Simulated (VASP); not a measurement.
# Rb (P6_3/mmc) in VASP: a series of runs

Runs on Rb. Level: PBEsol. Tasks: relaxation of cell and atoms, single point.

All numbers are computed with VASP 6.6.1; they aren't measurements. Logs are shortened: lines on timing, memory, paths and dates and some standing lists are left out, and cuts for length are marked.

### Step 1. The cell of the first run

The structure is hexagonal, space group P6_3/mmc (No. 194). Conventional cell: a = 4.969 Å, b = 4.969 Å, c = 16.202 Å, α = 90.00°, β = 90.00°, γ = 120.00°.

This isn't the form of Rb at room conditions, which is bcc.

### Step 2. Relaxation of cell and atoms, PBEsol

The input, INCAR:

```
PREC = Accurate
ENCUT = 600
EDIFF = 1E-7
ISMEAR = 0
SIGMA = 0.1
LREAL = F
LASPH = T
NELM = 100
ALGO = Normal
ISIF = 3
LWAVE = F
LCHARG = F
GGA = PS
IBRION = 2
NSW = 100
EDIFFG = -0.005
```

The input, KPOINTS:

```
regular mesh
0
Gamma
  12 12 4
```

The input, POSCAR:

```
Rb
1.0
    4.9694742488      0.0000000000      0.0000000000
   -2.4847371244      4.3036909429      0.0000000000
    0.0000000000      0.0000000000     16.2019073990
Rb
4
Direct
    0.0000000000      0.0000000000      0.0000000000
    0.3333333333      0.6666666667      0.7500000000
    0.0000000000      0.0000000000      0.5000000000
    0.6666666667      0.3333333333      0.2500000000
```

Potentials or basis: VASP PAW PBE potentials, release 64 (Rb_sv).

On the command line:

```
cat potpaw_PBE.64/Rb_sv/POTCAR > POTCAR
mpirun -np 1 vasp_std > vasp.out
```

OUTCAR:

```text
PREC = Accurate
   ENCUT = 600
   EDIFF = 1E-7
   ISMEAR = 0
   LREAL = F
   LASPH = T
   NELM = 100
   ISIF = 3
   GGA = PS
   IBRION = 2
   NSW = 100
   EDIFFG = -0.005

 ion  position               nearest neighbor table
   1  0.000  0.000  0.000-   2 4.96   4 4.96   2 4.96   4 4.96   4 4.96   2 4.96
   2  0.333  0.667  0.750-   1 4.96   3 4.96   1 4.96   3 4.96   1 4.96   3 4.96
   3  0.000  0.000  0.500-   2 4.96   4 4.96   2 4.96   4 4.96   4 4.96   2 4.96
   4  0.667  0.333  0.250-   1 4.96   3 4.96   1 4.96   3 4.96   1 4.96   3 4.96

  LATTYP: Found a hexagonal cell.
 ALAT       =     4.9694742488
 C/A-ratio  =     3.2602860158

  Lattice vectors:

 A1 = (   4.9694742488,   0.0000000000,   0.0000000000)
 A2 = (  -2.4847371244,   4.3036909429,   0.0000000000)
 A3 = (   0.0000000000,   0.0000000000,  16.2019073990)

Analysis of symmetry for initial positions (statically):
=====================================================================
 Subroutine PRICEL returns:
 Original cell was already a primitive cell.

 Routine SETGRP: Setting up the symmetry group for a
 hexagonal supercell.

 Subroutine GETGRP returns: Found 24 space group operations
 (whereof 12 operations were pure point group operations)
 out of a pool of 24 trial point group operations.

The static configuration has the point symmetry D_3d.
 The point group associated with its full space group is D_6h.

Analysis of symmetry for dynamics (positions and initial velocities):
=====================================================================
 Subroutine PRICEL returns:
 Original cell was already a primitive cell.

 Routine SETGRP: Setting up the symmetry group for a
 hexagonal supercell.

 Subroutine GETGRP returns: Found 24 space group operations
 (whereof 12 operations were pure point group operations)
 out of a pool of 24 trial point group operations.

The dynamic configuration has the point symmetry D_3d.
 The point group associated with its full space group is D_6h.

 Subroutine INISYM returns: Found 24 space group operations
 (whereof 12 operations are pure point group operations),
 and found     1 'primitive' translations

----------------------------------------------------------------------------------------

                                     Primitive cell

  volume of cell :     346.5115

  direct lattice vectors                    reciprocal lattice vectors
     4.969474249  0.000000000  0.000000000     0.201228530  0.116179346  0.000000000
    -2.484737124  4.303690943  0.000000000     0.000000000  0.232358692  0.000000000
     0.000000000  0.000000000 16.201907399     0.000000000  0.000000000  0.061721128

  length of vectors
     4.969474249  4.969474249 16.201907399     0.232358692  0.232358692  0.061721128

  position of ions in fractional coordinates (direct lattice)
     0.000000000  0.000000000  0.000000000
     0.333333333  0.666666667  0.750000000
     0.000000000  0.000000000  0.500000000
     0.666666667  0.333333333  0.250000000

  ion indices of the primitive-cell ions
   primitive index   ion index
                 1           1
                 2           2
                 3           3
                 4           4

----------------------------------------------------------------------------------------

 KPOINTS: regular mesh

Automatic generation of k-mesh.
 Grid dimensions read from file:
 generate k-points for:   12   12    4

 Generating k-lattice:

  Cartesian coordinates                     Fractional coordinates (reciprocal lattice)
     0.016769044  0.009681612  0.000000000     0.083333333  0.000000000  0.000000000
     0.000000000  0.019363224  0.000000000     0.000000000  0.083333333  0.000000000
     0.000000000  0.000000000  0.015430282     0.000000000  0.000000000  0.250000000

  Length of vectors
     0.019363224  0.019363224  0.015430282

  Shift w.r.t. Gamma in fractional coordinates (k-lattice)
     0.000000000  0.000000000  0.000000000

 Subroutine IBZKPT returns following result:
 ===========================================

 Found     57 irreducible k-points:

 Following reciprocal coordinates:
            Coordinates               Weight
  0.000000  0.000000  0.000000      1.000000
  0.083333  0.000000  0.000000      6.000000
  0.166667  0.000000  0.000000      6.000000
  0.250000  0.000000  0.000000      6.000000
  0.333333  0.000000  0.000000      6.000000
  0.416667  0.000000  0.000000      6.000000
[... 16 lines left out ...]
  0.250000  0.000000  0.250000     12.000000
  0.333333  0.000000  0.250000     12.000000
 [... further k-points ...]
   k-points           NKPTS =     57   k-points in BZ     NKDIM =     57   number of bands    NBANDS=     22
   number of dos      NEDOS =    301   number of ions     NIONS =      4
   total plane-waves  NPLWV = 224000
   dimension x,y,z NGX =    40 NGY =   40 NGZ =  140
   dimension x,y,z NGXF=    80 NGYF=   80 NGZF=  280
   ions per type =               4
   NGX,Y,Z   is equivalent  to a cutoff of  13.38, 13.38, 14.37 a.u.
   NGXF,Y,Z  is equivalent  to a cutoff of  26.76, 26.76, 28.73 a.u.
 SYSTEM =  unknown system
   PREC   = accura    normal or accurate (medium, high low for compatibility)
   ISTART =      0    job   : 0-new  1-cont  2-samecut
   ICHARG =      2    charge: 1-file 2-atom 10-const
   ISPIN  =      1    spin polarized calculation?
   LNONCOLLINEAR =      F non collinear calculations
   LSORBIT =      F    spin-orbit coupling
   LASPH  =      T    aspherical Exc in radial PAW
   ENCUT  =  600.0 eV  44.10 Ry    6.64 a.u.   9.93  9.93 32.36*2*pi/ulx,y,z
   NELM   =    100;   NELMIN=  2; NELMDL= -5     # of ELM steps
   EDIFF  = 0.1E-06   stopping-criterion for ELM
   LREAL  =      F    real-space projection
   EDIFFG = -.5E-02   stopping-criterion for IOM
   NSW    =    100    number of steps for IOM
   IBRION =      2    ionic relax: 0-MD 1-quasi-New 2-CG
   NFREE  =      1    steps in history (QN), initial steepest desc. (CG)
   ISIF   =      3    stress and relaxation
   ISYM   =      2    0-nonsym 1-usesym 2-fastsym
   POTIM  = 0.5000    time-step for ionic-motion
   TEBEG  =    0.0;   TEEND  =   0.0 temperature during run
   PSTRESS=    0.0 pullay stress
   NELECT =      36.0000    total number of electrons
   NUPDOWN=      -1.0000    fix difference up-down
   EMIN   =  10.00;   EMAX   =-10.00  energy-range for DOS
   EFERMI =   0.00;   METHOD = LEGACY
   ISMEAR =     0;   SIGMA  =   0.10  broadening in eV -4-tet -1-fermi 0-gaus
   EFERMI_NEDOS =   21; number of points for ismear=-14 and -15
   IALGO  =     38    algorithm
   IMIX   =      4    mixing-type and parameters
     AMIX     =   0.40;   BMIX     =  1.00
     AMIX_MAG =   1.60;   BMIX_MAG =  1.00
  volume/ion in A,a.u.               =      86.63       584.59
  Fermi-wavevector in a.u.,A,eV,Ry     =   0.769608  1.454349  8.058690  0.592297
  Thomas-Fermi vector in A             =   1.870634
   LORBIT       =      0    0 simple, 1 ext, 2 COOP (PROOUT), +10 PAW based schemes
   GGA     = PS    functional components
   LHFCALC =     F    Hartree Fock is set to
   AEXX    =    0.0000 exact exchange contribution
   IVDW    =     0    specifies the selected vdW correction
   LEPSILON=     F    determine dielectric tensor
   LRPA    =     F    only Hartree local field effects (RPA)
 conjugate gradient relaxation of ions
 non-spin polarized calculation
 Gauss-broadening in eV      SIGMA  =   0.10
  energy-cutoff  :      600.00
  volume of cell :      346.51
 maximum number of plane-waves:     11605
 NGX is ok and might be reduce to    40

--------------------------------------- Ionic step        1  -------------------------------------------

 number of electron      36.0000000 magnetization

 Free energy of the ion-electron system (eV)
  ---------------------------------------------------
  ext. energy  EPLUGINS =         0.00000000
  ---------------------------------------------------
  free energy    TOTEN  =        -4.11302217 eV

  energy without entropy =       -4.09735655  energy(sigma->0) =       -4.10518936

------------------------ aborting loop because EDIFF is reached ----------------------------------------

  FORCE on cell =-STRESS in cart. coord.  units (eV):
  Direction    XX          YY          ZZ          XY          YZ          ZX
  --------------------------------------------------------------------------------------
  -------------------------------------------------------------------------------------
  Total        0.0145313      0.0145313     -0.0321351      0.0000000      0.0000000      0.0000000
  in kB        0.0671887      0.0671887     -0.1485843      0.0000000      0.0000000      0.0000000
  external PRESSURE =      -0.0047356 kB  Pullay stress =       0.0000000 kB
[... 99 lines left out ...]
  energy  without entropy=       -4.0974433530  energy(sigma->0) =       -4.10526025

--------------------------------------- Ionic step        4  -------------------------------------------

 number of electron      36.0000000 magnetization

 Free energy of the ion-electron system (eV)
  ---------------------------------------------------
  ext. energy  EPLUGINS =         0.00000000
  ---------------------------------------------------
  free energy    TOTEN  =        -4.11310209 eV

  energy without entropy =       -4.09750785  energy(sigma->0) =       -4.10530497

 E-fermi :   0.0497     XC(G=0):  -5.6451

 val. band max:        0.0282284931   @ k =   0.2500   0.0000   0.5000
 cond. band min:       0.0579689345   @ k =   0.2500   0.2500   0.2500
 fundamental gap:      0.0297404414
 Fermi energy:         0.0496549576

 k-point     1 :       0.0000    0.0000    0.0000
  band No.  band energies     occupation
      1     -28.7677      2.00000
      2     -28.7655      2.00000
      3     -28.7648      2.00000
      4     -28.7626      2.00000
      5     -12.9253      2.00000
      6     -12.8690      2.00000
[... 574 lines left out ...]
      6     -12.8976      2.00000
[... 14 lines left out ...]
     21       1.4439      0.00000
     22       1.5594      0.00000

 [... further k-points ...]

------------------------ aborting loop because EDIFF is reached ----------------------------------------

  FORCE on cell =-STRESS in cart. coord.  units (eV):
  Direction    XX          YY          ZZ          XY          YZ          ZX
  --------------------------------------------------------------------------------------
  -------------------------------------------------------------------------------------
  Total       -0.0018661     -0.0018661      0.0005823      0.0000000      0.0000000      0.0000000
  in kB       -0.0086317     -0.0086317      0.0026936      0.0000000      0.0000000      0.0000000
  external PRESSURE =      -0.0048566 kB  Pullay stress =       0.0000000 kB
[... 19 lines left out ...]
  FREE ENERGIE OF THE ION-ELECTRON SYSTEM (eV)
  ---------------------------------------------------
  free  energy   TOTEN  =        -4.1131020883 eV

  energy  without entropy=       -4.0975078510  energy(sigma->0) =       -4.10530497

 reached required accuracy - stopping structural energy minimisation
```

Wall time 20 min (1 thread of Intel Xeon Platinum 8488C (Sapphire Rapids), shared host); peak memory 0.79 GiB.

Results:

* Free energy: -4.1131 eV
* Relaxed volume: 86.59 Å³/atom
* Relaxed cell: a = 4.978 Å, b = 4.978 Å, c = 16.139 Å, α = 90.00°, β = 90.00°, γ = 120.00°
* Space group after relaxing (to 0.1 Å): P6_3/mmc (No. 194)
* Energy gained by relaxing: 0.0 meV/atom
* Ionic steps: 4
* Pressure after relaxing: 0.0 GPa
* Band gap on the k mesh: zero (bands 18 and 19 overlap by 2.18 eV)

Final structure:
```
Rb
1.0
     4.97818    0.00000    0.00000
    -2.48909    4.31123    0.00000
     0.00000    0.00000   16.13911
Rb
4
Direct
  0.00000 0.00000 0.00000
  0.33333 0.66667 0.75000
  0.00000 0.00000 0.50000
  0.66667 0.33333 0.25000
```

Caveat: the PAW data sets were made with another functional, which shifts forces and pressure a little.

(Part 1 of 2 ends here.)

The gap in the log of VASP goes by the Fermi energy; the results here count the filled bands.